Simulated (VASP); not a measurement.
# Ta (Im-3m) in VASP: notebook

The runs below take Ta through single point, relaxation of cell and atoms, with PBEsol+D3(BJ).

All numbers are computed with VASP 6.6.1; they aren't measurements. Logs are shortened: lines on timing, memory, paths and dates and some standing lists are left out, and cuts for length are marked.

**1. The cell of the first run**

The structure is cubic, space group Im-3m (No. 229). Conventional cell: a = 3.238 Å, b = 3.238 Å, c = 3.238 Å, α = 90.00°, β = 90.00°, γ = 90.00°. Ta (site symmetry m-3m) has 14 Ta at 2.80 to 3.24 Å within 3.7 Å.

**2. Single point, PBEsol+D3(BJ)**

File INCAR:

```
SYSTEM = Ta
  ALGO = Normal
  EDIFF = 1E-6
  ENCUT = 500
  GGA = PS
  GGA_COMPAT = .False.
  ISIF = 2
  ISMEAR = 0
  IVDW = 12
  LASPH = .True.
  LCHARG = .True.
  LELF = .True.
  LREAL = .False.
  LVHAR = .True.
  LWAVE = .False.
  NBANDS = 12
  NELM = 120
  PREC = Accurate
  SIGMA = 0.1
```

File KPOINTS:

```
k-points
0
Gamma
  8 8 8
  0 0 0
```

File POSCAR:

```
Ta
1.0
   -1.6188802515      1.6188802515      1.6188802515
    1.6188802515     -1.6188802515      1.6188802515
    1.6188802515      1.6188802515     -1.6188802515
Ta
1
Direct
    0.0000000000      0.0000000000      0.0000000000
```

Potentials or basis: VASP PAW PBE potentials, release 64 (Ta_pv).

Launch:

```sh
$ cat potpaw_PBE.64/Ta_pv/POTCAR > POTCAR
$ mpirun -np 1 vasp_std > vasp.out
```

OUTCAR:

```text
SYSTEM = Ta
   EDIFF = 1E-6
   ENCUT = 500
   GGA = PS
   ISIF = 2
   ISMEAR = 0
   IVDW = 12
   LASPH = .True.
   LREAL = .False.
   NELM = 120
   PREC = Accurate
 IVDW          = 12

 ion  position               nearest neighbor table
   1  0.000  0.000  0.000-

  LATTYP: Found a body centered cubic cell.
 ALAT       =     3.2377605030

  Lattice vectors:

 A1 = (  -1.6188802515,   1.6188802515,   1.6188802515)
 A2 = (   1.6188802515,  -1.6188802515,   1.6188802515)
 A3 = (   1.6188802515,   1.6188802515,  -1.6188802515)

Analysis of symmetry for initial positions (statically):
=====================================================================
 Subroutine PRICEL returns:
 Original cell was already a primitive cell.

 Routine SETGRP: Setting up the symmetry group for a
 body centered cubic supercell.

 Subroutine GETGRP returns: Found 48 space group operations
 (whereof 48 operations were pure point group operations)
 out of a pool of 48 trial point group operations.

The static configuration has the point symmetry O_h .

Analysis of symmetry for dynamics (positions and initial velocities):
=====================================================================
 Subroutine PRICEL returns:
 Original cell was already a primitive cell.

 Routine SETGRP: Setting up the symmetry group for a
 body centered cubic supercell.

 Subroutine GETGRP returns: Found 48 space group operations
 (whereof 48 operations were pure point group operations)
 out of a pool of 48 trial point group operations.

The dynamic configuration has the point symmetry O_h .

 Subroutine INISYM returns: Found 48 space group operations
 (whereof 48 operations are pure point group operations),
 and found     1 'primitive' translations

----------------------------------------------------------------------------------------

                                     Primitive cell

  volume of cell :      16.9709

  direct lattice vectors                    reciprocal lattice vectors
    -1.618880252  1.618880252  1.618880252     0.000000000  0.308855457  0.308855457
     1.618880252 -1.618880252  1.618880252     0.308855457  0.000000000  0.308855457
     1.618880252  1.618880252 -1.618880252     0.308855457  0.308855457  0.000000000

  length of vectors
     2.803982847  2.803982847  2.803982847     0.436787576  0.436787576  0.436787576

  position of ions in fractional coordinates (direct lattice)
     0.000000000  0.000000000  0.000000000

  ion indices of the primitive-cell ions
   primitive index   ion index
                 1           1

----------------------------------------------------------------------------------------

 KPOINTS: k-points

Automatic generation of k-mesh.
 Grid dimensions read from file:
 generate k-points for:    8    8    8

 Generating k-lattice:

  Cartesian coordinates                     Fractional coordinates (reciprocal lattice)
     0.000000000  0.038606932  0.038606932     0.125000000  0.000000000  0.000000000
     0.038606932  0.000000000  0.038606932     0.000000000  0.125000000  0.000000000
     0.038606932  0.038606932  0.000000000     0.000000000  0.000000000  0.125000000

  Length of vectors
     0.054598447  0.054598447  0.054598447

  Shift w.r.t. Gamma in fractional coordinates (k-lattice)
     0.000000000  0.000000000  0.000000000

 Subroutine IBZKPT returns following result:
 ===========================================

 Found     29 irreducible k-points:

 Following reciprocal coordinates:
            Coordinates               Weight
  0.000000  0.000000  0.000000      1.000000
  0.125000  0.000000  0.000000     12.000000
  0.250000  0.000000  0.000000     12.000000
  0.375000  0.000000  0.000000     12.000000
  0.500000  0.000000  0.000000      6.000000
  0.125000  0.125000  0.000000     24.000000
[... 16 lines left out ...]
 -0.250000  0.250000  0.250000      6.000000
 -0.375000  0.375000  0.250000     24.000000
 [... further k-points ...]
   k-points           NKPTS =     29   k-points in BZ     NKDIM =     29   number of bands    NBANDS=     12
   number of dos      NEDOS =    301   number of ions     NIONS =      1
   total plane-waves  NPLWV =   8000
   dimension x,y,z NGX =    20 NGY =   20 NGZ =   20
   dimension x,y,z NGXF=    40 NGYF=   40 NGZF=   40
   ions per type =               1
   NGX,Y,Z   is equivalent  to a cutoff of  11.86, 11.86, 11.86 a.u.
   NGXF,Y,Z  is equivalent  to a cutoff of  23.72, 23.72, 23.72 a.u.
 SYSTEM =  Ta
   PREC   = accura    normal or accurate (medium, high low for compatibility)
   ISTART =      0    job   : 0-new  1-cont  2-samecut
   ICHARG =      2    charge: 1-file 2-atom 10-const
   ISPIN  =      1    spin polarized calculation?
   LNONCOLLINEAR =      F non collinear calculations
   LSORBIT =      F    spin-orbit coupling
   LASPH  =      T    aspherical Exc in radial PAW
   ENCUT  =  500.0 eV  36.75 Ry    6.06 a.u.   5.11  5.11  5.11*2*pi/ulx,y,z
   NELM   =    120;   NELMIN=  2; NELMDL= -5     # of ELM steps
   EDIFF  = 0.1E-05   stopping-criterion for ELM
   LREAL  =      F    real-space projection
   EDIFFG = 0.1E-04   stopping-criterion for IOM
   NSW    =      0    number of steps for IOM
   IBRION =     -1    ionic relax: 0-MD 1-quasi-New 2-CG
   NFREE  =      0    steps in history (QN), initial steepest desc. (CG)
   ISIF   =      2    stress and relaxation
   ISYM   =      2    0-nonsym 1-usesym 2-fastsym
   POTIM  = 0.5000    time-step for ionic-motion
   TEBEG  =    0.0;   TEEND  =   0.0 temperature during run
   PSTRESS=    0.0 pullay stress
   NELECT =      11.0000    total number of electrons
   NUPDOWN=      -1.0000    fix difference up-down
   EMIN   =  10.00;   EMAX   =-10.00  energy-range for DOS
   EFERMI =   0.00;   METHOD = LEGACY
   ISMEAR =     0;   SIGMA  =   0.10  broadening in eV -4-tet -1-fermi 0-gaus
   EFERMI_NEDOS =   21; number of points for ismear=-14 and -15
   IALGO  =     38    algorithm
   IMIX   =      4    mixing-type and parameters
     AMIX     =   0.40;   BMIX     =  1.00
     AMIX_MAG =   1.60;   BMIX_MAG =  1.00
  volume/ion in A,a.u.               =      16.97       114.53
  Fermi-wavevector in a.u.,A,eV,Ry     =   1.416786  2.677338 27.310747  2.007283
  Thomas-Fermi vector in A             =   2.538084
   LORBIT       =      0    0 simple, 1 ext, 2 COOP (PROOUT), +10 PAW based schemes
   GGA     = PS    functional components
   LHFCALC =     F    Hartree Fock is set to
   AEXX    =    0.0000 exact exchange contribution
   IVDW    =    12    specifies the selected vdW correction
   LEPSILON=     F    determine dielectric tensor
   LRPA    =     F    only Hartree local field effects (RPA)
 non-spin polarized calculation
 Gauss-broadening in eV      SIGMA  =   0.10
  energy-cutoff  :      500.00
  volume of cell :       16.97
 maximum number of plane-waves:       456
   NGX = 11   NGY = 11   NGZ = 11

 number of electron      10.9999999 magnetization

 Free energy of the ion-electron system (eV)
  ---------------------------------------------------
  ext. energy  EPLUGINS =         0.00000000
  ---------------------------------------------------
  free energy    TOTEN  =       -12.57034903 eV

  energy without entropy =      -12.56708852  energy(sigma->0) =      -12.56871877

 E-fermi :   5.7591     XC(G=0): -13.0343

 val. band max:        5.6824449756   @ k =   0.2500   0.0000   0.0000
 cond. band min:       5.7982814833   @ k =  -0.2500   0.2500   0.1250
 fundamental gap:      0.1158365076
 Fermi energy:         5.7591284102

 k-point     1 :       0.0000    0.0000    0.0000
  band No.  band energies     occupation
      1     -26.9654      2.00000
      2     -26.9654      2.00000
      3     -26.9654      2.00000
      4      -2.3452      2.00000
      5       6.5306      0.00000
      6       6.5306      0.00000
      7       6.5306      0.00000
      8      10.0168      0.00000
      9      10.0168      0.00000
     10      21.1316      0.00000
     11      21.1316      0.00000
     12      21.1316      0.00000

 k-point     2 :       0.1250    0.0000    0.0000
  band No.  band energies     occupation
      1     -27.1945      2.00000
      2     -27.0349      2.00000
      3     -26.9670      2.00000
      4      -1.6164      2.00000
      5       6.0718      0.00001
      6       6.3365      0.00000
      7       7.2660      0.00000
      8       9.4296      0.00000
      9      10.0282      0.00000
     10      20.6909      0.00000
     11      21.7283      0.00000
     12      22.4021      0.00000

 k-point     3 :       0.2500    0.0000    0.0000
  band No.  band energies     occupation
      1     -27.7178      2.00000
      2     -27.1993      2.00000
      3     -26.9710      2.00000
      4       0.0738      2.00000
      5       5.1361      2.00000
      6       5.6824      1.72184
      7       9.3501      0.00000
      8       9.4020      0.00000
      9      10.2174      0.00000
     10      20.6847      0.00000
     11      21.4948      0.00000
     12      23.5001      0.00000

 k-point     4 :       0.3750    0.0000    0.0000
  band No.  band energies     occupation
      1     -28.2052      2.00000
      2     -27.3589      2.00000
      3     -26.9753      2.00000
      4       1.1020      2.00000
      5       4.3619      2.00000
      6       6.3557      0.00000
      7       9.9637      0.00000
      8      10.7001      0.00000
      9      12.2997      0.00000
     10      19.2007      0.00000
     11      20.1169      0.00000
     12      20.7691      0.00000

 k-point     5 :       0.5000    0.0000    0.0000
  band No.  band energies     occupation
      1     -28.3980      2.00000
      2     -27.4237      2.00000
      3     -26.9771      2.00000
      4       1.1464      2.00000
      5       4.0746      2.00000
      6       7.7161      0.00000
      7       9.9403      0.00000
      8      11.0415      0.00000
      9      14.2283      0.00000
     10      18.0535      0.00000
     11      18.5161      0.00000
     12      20.7188      0.00000
[... 228 lines left out ...]
      1     -28.0036      2.00000
      2     -28.0036      2.00000
      3     -27.2435      2.00000
      4       3.9816      2.00000
      5       3.9816      2.00000
      6       4.1740      2.00000
      7      10.5796      0.00000
      8      10.5796      0.00000
      9      15.9902      0.00000
     10      18.7049      0.00000
     11      18.7049      0.00000
     12      20.7020      0.00000

 k-point    22 :       0.2500    0.2500    0.2500
  band No.  band energies     occupation
      1     -27.6943      2.00000
      2     -27.6943      2.00000
      3     -27.6943      2.00000
      4       4.5492      2.00000
      5       4.5492      2.00000
      6       4.5492      2.00000
      7      11.2341      0.00000
      8      11.2341      0.00000
      9      13.5237      0.00000
     10      19.4591      0.00000
     11      19.4591      0.00000
     12      19.4591      0.00000

 k-point    23 :      -0.2500    0.2500    0.2500
  band No.  band energies     occupation
      1     -27.7478      2.00000
      2     -27.4532      2.00000
      3     -27.4532      2.00000
      4       2.0789      2.00000
      5       4.6664      2.00000
      6       7.1210      0.00000
      7       7.1210      0.00000
      8       9.1817      0.00000
      9      11.2043      0.00000
     10      20.6561      0.00000
     11      21.1005      0.00000
     12      26.3965      0.00000

 k-point    24 :      -0.3750    0.3750    0.2500
  band No.  band energies     occupation
      1     -28.0356      2.00000
      2     -27.6259      2.00000
      3     -27.4985      2.00000
      4       2.8519      2.00000
      5       3.6206      2.00000
      6       7.1274      0.00000
      7       7.8683      0.00000
      8      11.6113      0.00000
      9      11.7805      0.00000
     10      20.5615      0.00000
     11      20.8637      0.00000
     12      23.1657      0.00000

 [... further k-points ...]

------------------------ aborting loop because EDIFF is reached ----------------------------------------

 Edisp (eV)   -0.77292

 E8    (eV) :    -0.5744

  FORCE on cell =-STRESS in cart. coord.  units (eV):
  Direction    XX          YY          ZZ          XY          YZ          ZX
  --------------------------------------------------------------------------------------
  -------------------------------------------------------------------------------------
  Total       0.03864     0.03864     0.03864     0.00000     0.00000    -0.00000
  in kB       3.64748     3.64748     3.64748     0.00000     0.00000    -0.00000
  external pressure =        3.65 kB  Pullay stress =        0.00 kB

 VOLUME and BASIS-vectors are now :
 -----------------------------------------------------------------------------
  energy-cutoff  :      500.00
  volume of cell :       16.97
      direct lattice vectors                 reciprocal lattice vectors
    -1.618880252  1.618880252  1.618880252     0.000000000  0.308855457  0.308855457
     1.618880252 -1.618880252  1.618880252     0.308855457  0.000000000  0.308855457
     1.618880252  1.618880252 -1.618880252     0.308855457  0.308855457  0.000000000

 POSITION                                       TOTAL-FORCE (eV/Angst)
 -----------------------------------------------------------------------------------
      0.00000      0.00000      0.00000        -0.000000     -0.000000     -0.000000
 -----------------------------------------------------------------------------------
    total drift:                                0.000000      0.000000      0.000000

  FREE ENERGIE OF THE ION-ELECTRON SYSTEM (eV)
  ---------------------------------------------------
  free  energy   TOTEN  =       -13.3432729458 eV

  energy  without entropy=      -13.3400124279  energy(sigma->0) =      -13.34164269
```

It took 5.4 s on 1 thread of Intel Xeon 8481C, shared host; peak memory 0.13 GiB.

What came out:

```yaml
Free_energy: -13.3433 eV
Pressure: 0.4 GPa
Band_gap_on_the_k_mesh: zero (an odd number of electrons rules out a gap without spin polarisation)
Dispersion_energy_per_atom: -0.773 eV
```

Levels at points of the mesh, in eV from the Fermi level:
| k point | band 2 | band 3 | band 4 | band 5 | band 6 | band 7 | band 8 | band 9 |
| --- | --- | --- | --- | --- | --- | --- | --- | --- |
| (0.00, 0.00, 0.00) | -32.72 | -32.72 | -8.10 | 0.77 | 0.77 | 0.77 | 4.26 | 4.26 |
| (0.50, 0.00, 0.00) | -33.18 | -32.74 | -4.61 | -1.68 | 1.96 | 4.18 | 5.28 | 8.47 |
| (0.50, 0.50, 0.50) | -33.71 | -33.71 | -4.13 | -4.13 | 7.40 | 7.40 | 7.40 | 9.28 |

Caveat: the PAW data sets were made with another functional, which shifts forces and pressure a little; spin-orbit coupling is left out, which moves the levels of the heavy elements.

**3. Relaxation of cell and atoms, PBEsol+D3(BJ)**

File INCAR:

```
ALGO = Normal ; EDIFF = 1E-7
EDIFFG = -0.002 ; ENCUT = 500
GGA = PS ; GGA_COMPAT = False
IBRION = 2 ; ISIF = 3
ISMEAR = 0 ; IVDW = 12
LASPH = True ; LCHARG = False
LREAL = False ; LWAVE = False
NELM = 120 ; NELMIN = 4
NSW = 100 ; PREC = Accurate
SIGMA = 0.1
```

File KPOINTS:

```
k-points
0
Gamma
  18 18 18
```

POSCAR is that of step 2.

Potentials or basis: VASP PAW PBE potentials, release 64 (Ta_pv).

Launch:

```sh
$ cat potpaw_PBE.64/Ta_pv/POTCAR > POTCAR
$ mpirun -np 1 vasp_std > vasp.out
```

Run time: 31 s. Hardware: 1 thread of Intel Xeon 8481C, shared host; peak memory 0.16 GiB.

It converged, with:

* Free energy: -13.3096 eV
* Relaxed volume: 17.10 Å³/atom
* Relaxed cell: a = 2.811 Å, b = 2.811 Å, c = 2.811 Å, α = 109.47°, β = 109.47°, γ = 109.47°
* Space group after relaxing (to 0.1 Å): Im-3m (No. 229)
* Energy gained by relaxing: 0.7 meV/atom
* Ionic steps: 3
* Pressure after relaxing: 0.0 GPa
* Band gap on the k mesh: zero (an odd number of electrons rules out a gap without spin polarisation)
* Dispersion energy per atom: -0.767 eV

Step by step:
```tsv
step	energy change (eV)	largest force (eV/Å)	pressure (GPa)	volume (Å³)
1	0.0000	0.0000	1.77	16.97
2	0.0037	0.0000	-4.14	17.44
3	-0.0007	0.0000	0.00	17.10
```

Final structure:
```cif
data_structure
_symmetry_space_group_name_H-M 'P 1'
_symmetry_Int_Tables_number 1
_cell_length_a 2.8113
_cell_length_b 2.8113
_cell_length_c 2.8113
_cell_angle_alpha 109.471
_cell_angle_beta 109.471
_cell_angle_gamma 109.471
_cell_volume 17.10
loop_
_atom_site_label
_atom_site_type_symbol
_atom_site_fract_x
_atom_site_fract_y
_atom_site_fract_z
_atom_site_occupancy
Ta1 Ta 0.00000 0.00000 0.00000 1
```

Levels at points of the mesh, in eV from the Fermi level:
```
           k point  band 2  band 3  band 4  band 5  band 6  band 7  band 8  band 9
(0.00, 0.00, 0.00)  -32.82  -32.82   -8.13    0.72    0.72    0.72    4.17    4.17
(0.50, 0.00, 0.00)  -33.26  -32.83   -4.63   -1.72    1.86    4.09    5.18    8.33
(0.50, 0.50, 0.50)  -33.78  -33.78   -4.13   -4.13    7.28    7.28    7.28    9.15
```

Caveat: the PAW data sets were made with another functional, which shifts forces and pressure a little; spin-orbit coupling is left out, which moves the levels of the heavy elements.

The gap in the log of VASP goes by the Fermi energy; the results here count the filled bands.